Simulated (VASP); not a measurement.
Wanted: the native input for a VASP 6.6.1 run.

- Task: single point
- Functional: PBE
- Potentials or basis: VASP PAW PBE potentials, release 64 (Si, O)
- Cutoff: 520 eV
- k mesh: 8 × 8 × 8
- Occupations: gaussian, width 0.02 eV
- Spin: no spin polarisation
- Dipole correction: no
- Further INCAR settings: ALGO = Normal; EDIFF = 1e-07; NBANDS = 25

The structure of SiO2 lies in POSCAR:

```
SiO2
1.0
   -2.5139114607      2.5139114607      3.6881546908
    2.5139114607     -2.5139114607      3.6881546908
    2.5139114607      2.5139114607     -3.6881546908
Si O
2 4
Direct
    0.0000000000      0.0000000000      0.0000000000
    0.7500000000      0.2500000000      0.5000000000
    0.9670196724      0.6250000000      0.8420196724
    0.3750000000      0.2170196724      0.3420196724
    0.7829803276      0.1250000000      0.1579803276
    0.8750000000      0.0329803276      0.6579803276
```

These files were run (other wordings do the same):

INCAR

```
SYSTEM = SiO2
ALGO = Normal ; EDIFF = 1E-7
ENCUT = 520 ; GGA = PE
ISIF = 2 ; ISMEAR = 0
LASPH = .True. ; LCHARG = .True.
LELF = .True. ; LREAL = .False.
LVHAR = .True. ; LWAVE = .False.
NBANDS = 25 ; NELM = 80
PREC = Accurate ; SIGMA = 0.02
```

KPOINTS

```
k-points
0
Gamma
  8 8 8
  0 0 0
```

Potentials or basis: VASP PAW PBE potentials, release 64 (Si, O).

Launch:

```console
$ cat potpaw_PBE.64/Si/POTCAR potpaw_PBE.64/O/POTCAR > POTCAR
$ mpirun -np 1 vasp_std > vasp.out
```

It gave:

The pressure is 0.1 GPa, the largest force is 0.006 eV/Å and the band gap on the k mesh is 5.73 eV.

Wall time 2.1 min on 1 thread of Intel(R) Xeon(R) Platinum 8259CL CPU @ 2.50GHz (Skylake/Cascade Lake), on a shared host, peak memory 0.28 GiB.
